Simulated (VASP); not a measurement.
# WS2 (P6_3/mmc) in VASP: a series of runs, part 3 of 3

VASP 6.6.1. The steps go on from the part before.

**4. Single point, PBE**

This run uses another cell than the first one, of 17.88 Å³/atom.

File INCAR:

```
PREC     = Accurate       # precision mode
ENCUT    = 520            # plane-wave cutoff, eV
EDIFF    = 1E-6           # SCF threshold, eV
ISMEAR   = -1             # smearing method
SIGMA    = 0.05           # smearing width, eV
LREAL    = False          # projectors in reciprocal space
LASPH    = True           # aspherical terms in the spheres
NELM     = 60             # most SCF steps
ALGO     = Normal         # electronic algorithm
ISIF     = 2              # what is computed and relaxed
LWAVE    = False          # write WAVECAR
LCHARG   = False          # write CHGCAR
GGA      = PE             # functional
NBANDS   = 35             # bands
```

File KPOINTS:

```
Automatic mesh
0
Gamma
  10 10 3
```

File POSCAR:

```
WS2
1.0
    3.1586570750      0.0000000000      0.0000000000
   -1.5793285375      2.7354772688      0.0000000000
    0.0000000000      0.0000000000     12.4161048547
W S
2 4
Direct
    0.6666666667      0.3333333333      0.7500000000
    0.3333333333      0.6666666667      0.2500000000
    0.6666666667      0.3333333333      0.3750000000
    0.3333333333      0.6666666667      0.8750000000
    0.6666666667      0.3333333333      0.1250000000
    0.3333333333      0.6666666667      0.6250000000
```

Potentials or basis: VASP PAW PBE potentials, release 64 (W_sv, S).

Run with:

```console
$ cat potpaw_PBE.64/W_sv/POTCAR potpaw_PBE.64/S/POTCAR > POTCAR
$ mpirun -np 1 vasp_std > vasp.out
```

OUTCAR:

```text
PREC = Accurate
   ENCUT = 520
   EDIFF = 1E-6
   ISMEAR = -1
   LREAL = False
   LASPH = True
   NELM = 60
   ISIF = 2
   GGA = PE

 ion  position               nearest neighbor table
   1  0.667  0.333  0.750-   4 2.39   6 2.39   4 2.39   6 2.39   4 2.39   6 2.39
   2  0.333  0.667  0.250-   3 2.39   5 2.39   3 2.39   5 2.39   3 2.39   5 2.39
   3  0.667  0.333  0.375-   2 2.39   2 2.39   2 2.39
   4  0.333  0.667  0.875-   1 2.39   1 2.39   1 2.39
   5  0.667  0.333  0.125-   2 2.39   2 2.39   2 2.39
   6  0.333  0.667  0.625-   1 2.39   1 2.39   1 2.39

  LATTYP: Found a hexagonal cell.
[... 1119 lines left out ...]
  -------------------------------------------------------------------------------------
  Total        3.3253655      3.3253655      4.7868755      0.0000000     -0.0000000      0.0000000
  in kB       49.6625491     49.6625491     71.4894173      0.0000000     -0.0000000      0.0000000
  external PRESSURE =      56.9381719 kB  Pullay stress =       0.0000000 kB

 VOLUME and BASIS-vectors are now :
 -----------------------------------------------------------------------------
  energy-cutoff  :      520.00
  volume of cell :      107.28
      direct lattice vectors                 reciprocal lattice vectors
     3.158657075  0.000000000  0.000000000     0.316590240  0.182783460  0.000000000
    -1.579328537  2.735477269  0.000000000     0.000000000  0.365566920  0.000000000
     0.000000000  0.000000000 12.416104855     0.000000000  0.000000000  0.080540557

 POSITION                                       TOTAL-FORCE (eV/Angst)
 -----------------------------------------------------------------------------------
      1.57933      0.91183      9.31208        -0.000000     -0.000000      0.000000
     -0.00000      1.82365      3.10403         0.000000      0.000000      0.000000
      1.57933      0.91183      4.65604         0.000000     -0.000000      0.497338
     -0.00000      1.82365     10.86409        -0.000000      0.000000      0.497338
      1.57933      0.91183      1.55201         0.000000     -0.000000     -0.497338
     -0.00000      1.82365      7.76007        -0.000000     -0.000000     -0.497338
 -----------------------------------------------------------------------------------
    total drift:                                0.000000     -0.000000      0.000000

  FREE ENERGIE OF THE ION-ELECTRON SYSTEM (eV)
  ---------------------------------------------------
  free  energy   TOTEN  =       -47.2265196665 eV

  energy  without entropy=      -47.2265192462  energy(sigma->0) =      -47.22651946
```

OSZICAR:

```text
N       E                     dE             d eps       ncg     rms          rms(c)
DAV:   1     0.513419254537E+03    0.51342E+03   -0.28528E+04  2144   0.149E+03
DAV:   2    -0.182907569412E+02   -0.53171E+03   -0.51406E+03  2341   0.408E+02
DAV:   3    -0.491586511864E+02   -0.30868E+02   -0.30395E+02  2426   0.949E+01
DAV:   4    -0.498745704213E+02   -0.71592E+00   -0.71264E+00  2402   0.152E+01
DAV:   5    -0.498902227983E+02   -0.15652E-01   -0.15638E-01  2387   0.233E+00    0.391E+01
DAV:   6    -0.475649119757E+02    0.23253E+01   -0.80330E+00  2226   0.190E+01    0.168E+01
DAV:   7    -0.473477435497E+02    0.21717E+00   -0.23854E+00  2142   0.802E+00    0.676E+00
DAV:   8    -0.472271151347E+02    0.12063E+00   -0.36272E-01  2239   0.413E+00    0.213E+00
DAV:   9    -0.472290669382E+02   -0.19518E-02   -0.45126E-02  2365   0.110E+00    0.116E+00
DAV:  10    -0.472269909063E+02    0.20760E-02   -0.24909E-02  2356   0.996E-01    0.363E-01
DAV:  11    -0.472265005495E+02    0.49036E-03   -0.42953E-03  2159   0.392E-01    0.170E-01
DAV:  12    -0.472264912776E+02    0.92720E-05   -0.17421E-04  2224   0.748E-02    0.721E-02
DAV:  13    -0.472265173870E+02   -0.26109E-04   -0.29869E-05  2175   0.308E-02    0.571E-02
DAV:  14    -0.472265204039E+02   -0.30169E-05   -0.23483E-05  2290   0.283E-02    0.354E-02
DAV:  15    -0.472265196665E+02    0.73740E-06   -0.36868E-06  2058   0.129E-02
   1 F= -.47226520E+02 E0= -.47226519E+02  d E =-.420272E-06
```

stdout:

```text
POSCAR found type information on POSCAR W S
 POSCAR found :  2 types and       6 ions
 scaLAPACK will be used
 LDA part: xc-table for (Slater+PW92), standard interpolation
 POSCAR, INCAR and KPOINTS ok, starting setup
 FFT: planning ... GRIDC
 FFT: planning ... GRID_SOFT
 FFT: planning ... GRID
 WAVECAR not read
 entering main loop
```

Run time: 83 s. Hardware: 1 thread of Intel Xeon Platinum 8259CL at 2.50GHz (Skylake/Cascade Lake), shared host; peak memory 0.26 GiB.

What came out:

| Item | Value |
| --- | --- |
| Free energy | -47.2265 eV |
| Pressure | 5.7 GPa |
| Largest force | 0.497 eV/Å |
| Band gap on the k mesh | 1.12 eV (least direct gap 2.14 eV) |

Forces in eV/Å, atoms in the order of the input:
```
W    0.000  0.000  0.000
W    0.000  0.000  0.000
S    0.000  0.000  0.497
S    0.000  0.000  0.497
S    0.000  0.000 -0.497
S    0.000  0.000 -0.497
```

Caveat: the cell stands under pressure; spin-orbit coupling is left out, which moves the levels of the heavy elements; this functional lacks dispersion, which binds layers or chains, so the pressure and a relaxed spacing across them are unreliable. A k mesh can miss the band edges.

**5. Single point, RPBE**

This run uses another cell than the first one, of 17.88 Å³/atom.

File INCAR:

```
  ALGO = Normal
  EDIFF = 1E-6
  ENCUT = 520
  GGA = RP
  ISIF = 2
  ISMEAR = -1
  LASPH = True
  LCHARG = True
  LELF = True
  LREAL = False
  LVHAR = True
  LWAVE = False
  NBANDS = 35
  NELM = 80
  PREC = Accurate
  SIGMA = 0.05
```

File KPOINTS:

```
k-points
0
Gamma
  10 10 3
```

POSCAR is that of step 4.

Run with:

```console
$ cat potpaw_PBE.64/W_sv/POTCAR potpaw_PBE.64/S/POTCAR > POTCAR
$ mpirun -np 1 vasp_std > vasp.out
```

It took 79 s on 1 thread of Intel Xeon Platinum 8259CL at 2.50GHz (Skylake/Cascade Lake), shared host; peak memory 0.27 GiB.

Results (log left out):

```yaml
Free_energy: -44.6485 eV
Pressure: 8.4 GPa
Largest_force: 0.568 eV/Å
Band_gap_on_the_k_mesh: 1.17 eV (least direct gap 2.15 eV)
```

Forces on the atoms (eV/Å):
```
W    0.000  0.000  0.000
W    0.000  0.000  0.000
S    0.000  0.000  0.568
S    0.000  0.000  0.568
S    0.000  0.000 -0.568
S    0.000  0.000 -0.568
```

Stress tensor (GPa, compression positive):
```
7.61 0.00 0.00
0.00 7.61 0.00
0.00 0.00 9.88
```

Levels at points of the mesh, in eV from the valence-band top:
```
           k point  band 22  band 23  band 24  band 25  band 26  band 27  band 28  band 29  band 30  band 31
(0.00, 0.00, 0.00)    -2.30    -2.30    -1.61    -1.11     0.00     2.29     2.29     2.30     2.30     2.41
(0.50, 0.00, 0.00)    -2.76    -2.04    -1.88    -1.71    -1.55     2.29     2.33     2.66     2.88     3.23
```

Caveat: the cell stands under pressure; the PAW data sets were made with another functional, which shifts forces and pressure a little; spin-orbit coupling is left out, which moves the levels of the heavy elements; this functional lacks dispersion, which binds layers or chains, so the pressure and a relaxed spacing across them are unreliable. A k mesh can miss the band edges.

**6. The runs side by side**

```csv
level,cell,gap on the mesh (eV),pressure (GPa),largest force (eV/Å)
PBE,"a = 3.137, b = 3.137, c = 12.331 Å, angles 90.0, 90.0, 120.0°, 6 atoms",1.10,9.5,0.89
RPBE,"a = 3.137, b = 3.137, c = 12.331 Å, angles 90.0, 90.0, 120.0°, 6 atoms",1.15,12.3,0.97
PBE,"a = 3.159, b = 3.159, c = 12.416 Å, angles 90.0, 90.0, 120.0°, 6 atoms",1.12,5.7,0.50
RPBE,"a = 3.159, b = 3.159, c = 12.416 Å, angles 90.0, 90.0, 120.0°, 6 atoms",1.17,8.4,0.57
```

Alike in all rows: task single point; potentials or basis VASP PAW PBE potentials, release 64 (W_sv, S); no spin polarisation; k mesh 10 × 10 × 3; cutoff (eV) 520; smearing fermi-dirac 0.05 eV.

Caveats: the cell stands under pressure; spin-orbit coupling is left out, which moves the levels of the heavy elements; this functional lacks dispersion, which binds layers or chains, so the pressure and a relaxed spacing across them are unreliable; the PAW data sets were made with another functional, which shifts forces and pressure a little (at least some runs).

Absolute energies hang on the potentials; compare differences alone.
